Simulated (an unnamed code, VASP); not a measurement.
One calculation of AlGa24H9C3N24, two programs

```
Ga N Al C H
1.0
     9.56700    0.00000    0.00000
     0.00000   10.37000    0.00000
     0.00000    0.00000   19.18234
Ga N Al C H
24 24 1 3 9
Direct
  0.16667 0.00000 0.13033
  0.00000 0.25000 0.17832
  0.00040 0.00390 0.28175
  0.16779 0.26769 0.31279
  0.16667 0.50000 0.13033
  0.00000 0.75000 0.17832
  0.00005 0.50222 0.28181
  0.16696 0.76607 0.30976
  0.50000 0.00000 0.13033
  0.33333 0.25000 0.17832
  0.33287 0.00397 0.27866
  0.49975 0.26893 0.31130
  0.50000 0.50000 0.13033
  0.33333 0.75000 0.17832
  0.33332 0.50525 0.28133
  0.49915 0.75870 0.32530
  0.83333 0.00000 0.13033
  0.66667 0.25000 0.17832
  0.66780 0.00390 0.27876
  0.83260 0.26778 0.31255
  0.83333 0.50000 0.13033
  0.66667 0.75000 0.17832
  0.66649 0.50524 0.28149
  0.83261 0.76600 0.30987
  0.16667 0.18850 0.13033
  0.00000 0.43850 0.17832
  0.00019 0.18960 0.28178
  0.16733 0.44293 0.32255
  0.16667 0.68850 0.13033
  0.00000 0.93850 0.17832
  0.99982 0.68801 0.28041
  0.16806 0.94090 0.32085
  0.50000 0.18850 0.13033
  0.33333 0.43850 0.17832
  0.33353 0.18972 0.27950
  0.49985 0.44357 0.32228
  0.50000 0.68850 0.13033
  0.33333 0.93850 0.17832
  0.33585 0.69161 0.28013
  0.50046 0.94786 0.32572
  0.83333 0.18850 0.13033
  0.66667 0.43850 0.17832
  0.66642 0.18969 0.28008
  0.83269 0.44295 0.32252
  0.83333 0.68850 0.13033
  0.66667 0.93850 0.17832
  0.66336 0.69165 0.28073
  0.83280 0.94082 0.32046
  0.50009 0.00407 0.42383
  0.67553 0.08776 0.45539
  0.33094 0.10382 0.45097
  0.49170 0.79821 0.44335
  0.77073 0.04490 0.43332
  0.67582 0.19191 0.44332
  0.68271 0.08174 0.51263
  0.23480 0.06986 0.42543
  0.31510 0.09596 0.50771
  0.34343 0.20802 0.44086
  0.39052 0.81690 0.41887
  0.59670 0.81212 0.42212
  0.48724 0.73171 0.48709
```

Alike in both runs: task single point; functional PBE; dispersion D3(BJ); k mesh 1 × 1 × 1; occupations gaussian, width 0.03 eV; no spin polarisation.

|  | VASP | unnamed code |
| --- | --- | --- |
| version | VASP 6.6.1 | unnamed code |
| potentials or method | VASP PAW PBE potentials, release 64 (Ga_d, N, Al, C, H), cutoff 520 eV | scalar-relativistic, plane waves, PAW |
| valence electrons in the cell | 456 | 456 |

```tsv
	VASP	unnamed code	unnamed code less VASP
rms of the force components (eV/Å)	0.582	0.582	+0.0002
```

Time and hardware:

- unnamed code: 3.2 s of wall time on 1 NVIDIA H100 GPU, with 4 threads of an AMD EPYC 7R13 (Zen 3).

Each time is that of a single run on a host shared with other jobs, which can slow it. A time includes anything else that the run computed. The unnamed code was a development build.
